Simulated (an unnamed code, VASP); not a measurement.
TaWC2: VASP and the unnamed code over several settings

```
W Ta C
1.0
     1.59254    0.91945    5.16875
    -1.59254    0.91945    5.16875
     0.00000   -1.83891    5.16875
W Ta C
1 1 2
Direct
  0.00000 0.00000 0.00000
  0.50000 0.50000 0.50000
  0.25093 0.25093 0.25093
  0.74907 0.74907 0.74907
```

Single points on this cell with VASP 6.6.1 and the unnamed code. Each row is one pair of runs. Alike in all rows: spin: off; k mesh: 10 × 10 × 10; smearing: fermi-dirac, width 0.05 eV; the unnamed code's potentials, cutoff: unnamed-code PAW, 420 eV.

| level | VASP's potentials, cutoff | gap on the k mesh at the Fermi level (eV), VASP | gap on the k mesh at the Fermi level (eV), the unnamed code | pressure (GPa), VASP | pressure (GPa), the unnamed code | rms of the force components (eV/Å), VASP | rms of the force components (eV/Å), the unnamed code |
| --- | --- | --- | --- | --- | --- | --- | --- |
| LDA | VASP PAW LDA potentials, release 64 (W_sv, Ta_sv_GW, C), 700 eV | none | none | -26.6 | -27.7 | 0.021 | 0.030 |
| PBE | VASP PAW PBE potentials, release 64 (W_sv, Ta_sv_GW, C), 700 eV | none | none | -14.4 | -14.6 | 0.012 | 0.019 |
| PBE | VASP PAW PBE potentials, release 64 (W_sv, Ta_pv, C), 520 eV | none | none | -14.0 | -14.6 | 0.022 | 0.019 |

Pressure (GPa): the two programs differ by at most 1.13; rms of the force components (eV/Å): the two programs differ by at most 0.0087.

VASP's potentials hold 33 valence electrons a cell and the unnamed code's 35 in some rows, so a difference there can come from the potentials and not from the codes.

A gap of «none» marks a metal or a gap that the smearing closes.

Neither program's run includes spin-orbit coupling.

Wall times: LDA single point in the unnamed code, 2.5 s on 2 threads; PBE single point in the unnamed code (2 runs), 2.7 to 6 s each on 2 threads. They ran on various AMD EPYC, Arm Neoverse and Intel Xeon processors. Each time covers all that its run computed. The hosts were shared, and the unnamed code was a development build.
